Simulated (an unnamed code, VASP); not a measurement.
## Two plane-wave programs on ScAl3F

```xyz
5
Lattice="4.0626 0.0000 0.0000 -2.0313 3.5183 0.0000 0.0000 0.0000 6.3863" Properties=species:S:1:pos:R:3 pbc="T T T"
Sc    0.0000    0.0000    3.1932
Al    0.0000    0.0000    5.4344
Al    0.0000    0.0000    0.9519
Al    0.0000    2.3455    3.1932
F     2.0313    1.1728    3.1932
```

Alike in both runs: task relaxation of cell and atoms; functional PBE; k mesh 6 × 6 × 4; occupations gaussian, width 0.1 eV; no spin polarisation.

```csv
,VASP,unnamed code
version,VASP 6.6.1,unnamed code
potentials or method,"VASP PAW PBE potentials, release 64 (Sc_sv, Al, F)","scalar-relativistic, plane waves, PAW"
plane-wave cutoff (eV),600,420
valence electrons in the cell,27,27
```

The unnamed code gave:

```
gap on the k mesh at the Fermi level, each at its own relaxed structure (eV)  : none
relaxed volume (Å³/atom)                                                      : 30.03
relaxed length of the cell vector where the two differ most in proportion (Å) : 8.197
```

Question: Which values does VASP return?

Answer: gap on the k mesh at the Fermi level, each at its own relaxed structure (eV): none; relaxed volume (Å³/atom): 29.72; relaxed length of the cell vector where the two differ most in proportion (Å): 8.119.

A gap of «none» marks a metal or a gap that the smearing closes.

Noted on VASP's run: the volume moved by over 15 %.

Time and hardware:

- unnamed code: 73 s of wall time on 1 thread of an Intel Xeon at 2.7 GHz, started by `dft run input.yaml --threads 1 --pin off --max-ram 2560MiB --backend cpu --events-out ev --progress --plain --runs-dir out`.

Each time is that of a single run on a shared host, so it is rough. The unnamed code's time covers its whole relaxation, of 11 steps. The unnamed code was a development build. These times show the scale of the cost.
